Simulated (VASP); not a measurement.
Runs of VASP 6.6.1 on InSe. The structure is that of space group C2/m (No. 12), or close to it. The cells are those of the table. 

```csv
task,level,potentials or basis,cell,k mesh,cutoff (eV),grid for exact exchange (PRECFOCK),share of exact exchange,screening parameter,gap on the mesh (eV),pressure (GPa),largest force (eV/Å)
single point,HSE06,"VASP PAW PBE potentials, release 64 (In_d, Se)","a = 6.178, b = 6.178, c = 5.073 Å, angles 108.7, 108.7, 38.8°, 4 atoms",4 × 4 × 3,520,Normal,0.25,0.2079 1/Å,2.08,-0.4,0.11
single point,LDA,"VASP PAW LDA potentials, release 64 (In_d, Se)","a = 6.299, b = 6.299, c = 5.172 Å, angles 108.7, 108.7, 38.8°, 4 atoms",7 × 7 × 6,520,-,-,-,(b),-4.9,0.46
relaxation of cell and atoms,PBE+D3(BJ),"VASP PAW PBE potentials, release 64 (In_d, Se)","relaxed from a = 6.178, b = 6.178, c = 5.073 Å, angles 108.7, 108.7, 38.8°, 4 atoms",7 × 7 × 6,600,-,-,-,0.64,0.0,0.01
single point,PBE-based screened hybrid with 25 % exact exchange,"VASP PAW PBE potentials, release 64 (In_d, Se)","a = 6.178, b = 6.178, c = 5.073 Å, angles 108.7, 108.7, 38.8°, 4 atoms",4 × 4 × 3,520,Normal,0.25,0.3 1/Å,(c),-0.1,0.09
single point,LDA,"VASP PAW LDA potentials, release 64 (In_d, Se)","a = 6.259, b = 6.259, c = 5.140 Å, angles 108.7, 108.7, 38.8°, 4 atoms",7 × 7 × 6,520,-,-,-,0.94,-4.3,0.34
single point,PBE,"VASP PAW PBE potentials, release 64 (In_d, Se)","a = 6.178, b = 6.178, c = 5.073 Å, angles 108.7, 108.7, 38.8°, 4 atoms",7 × 7 × 6,520,-,-,-,1.14,1.6,0.25
single point,PBEsol-based screened hybrid with 25 % exact exchange,"VASP PAW PBE potentials, release 64 (In_d, Se)","a = 6.178, b = 6.178, c = 5.073 Å, angles 108.7, 108.7, 38.8°, 4 atoms",4 × 4 × 3,520,Normal,0.25,0.207 1/Å,2.00,(d),0.22
single point,LDA,"VASP PAW LDA potentials, release 64 (In_d, Se)","a = 6.219, b = 6.219, c = 5.107 Å, angles 108.7, 108.7, 38.8°, 4 atoms",7 × 7 × 6,520,-,-,-,0.97,(a),0.21
```

Alike in all rows: no spin polarisation; smearing fermi-dirac 0.05 eV.

Question: Fill in the values left out.

Answer: (a) -3.5; (b) 0.91; (c) 1.92; (d) -2.2.

Caveats: some runs use coarse meshes; spin-orbit coupling is left out, which moves the levels of the heavy elements; the PAW data sets were made with another functional, which shifts forces and pressure a little (at least some runs); the cell stands under tension (at least some runs).

A k mesh can miss the band edges, and the runs leave out spin-orbit coupling on In, Se.

Time and hardware: 8 timed runs behind this (inputs of 4 atoms) needed 3.7 to 97 min of wall time each (median 28 min), on 1 to 2 MPI ranks of various AMD EPYC and Intel Xeon processors. For example: LDA single point (3 runs), 3.7 to 4.2 min each on one MPI rank; PBE single point, 10 min on one MPI rank; HSE06 single point, 45 min on 2 MPI ranks; PBE+D3(BJ) cell relaxation, 97 min on one MPI rank. Launch command of the longest: `mpirun -np 1 vasp_std > vasp.out`. The times give a sense of scale, and aren't a controlled comparison. The hosts were shared with other jobs, which can slow a run.
